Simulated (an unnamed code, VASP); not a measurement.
# One calculation of AlAs, two programs

```
As Al
1.0
     0.00000    2.86765    2.86765
     2.86765    0.00000    2.86765
     2.86765    2.86765    0.00000
As Al
1 1
Direct
  0.75000 0.75000 0.75000
  0.00000 0.00000 0.00000
```

Alike in both runs: task single point; functional RPBE; k mesh 8 × 8 × 8; occupations fermi-dirac, width 0.05 eV; no spin polarisation.

|  | VASP | unnamed code |
| --- | --- | --- |
| version | VASP 6.6.1 | unnamed code |
| potentials or method | VASP PAW PBE potentials, release 64 (As, Al) | unnamed-code PAW |
| plane-wave cutoff (eV) | 500 | 420 |
| valence electrons in the cell | 8 | 18 |

VASP gave:

| Item | Value |
| --- | --- |
| gap on the k mesh at the Fermi level (eV) | 1.58 |
| least direct gap on the mesh (eV) | 1.89 |
| pressure (GPa) | 1.3 |

Task: What did the unnamed code give for the same quantities?

Result: gap on the k mesh at the Fermi level (eV): 1.59; least direct gap on the mesh (eV): 1.88; pressure (GPa): 1.3.

VASP's potentials were made for PBE, not for RPBE. VASP's potentials hold 8 valence electrons a cell and the unnamed code's 18, so a difference there can come from the potentials and not from the codes.

Run times:

|  | VASP | unnamed code |
| --- | --- | --- |
| wall time | not given | 4.6 s |
| run on | 1 core | 2 threads |
| processor | Intel Xeon 8259CL | Intel Xeon at 2.5 GHz (Skylake/Cascade Lake) |
| launch command | `mpirun -np 1 vasp_std > vasp.out` | `dft run input.yaml --threads 2 --pin off --max-ram 5120MiB --backend cpu --events-out ev --progress --plain --runs-dir out` |

Each time is that of a single run on a shared host, so it is rough. A run may also have computed things that aren't shown. The unnamed code was a development build. These times show the scale of the cost.
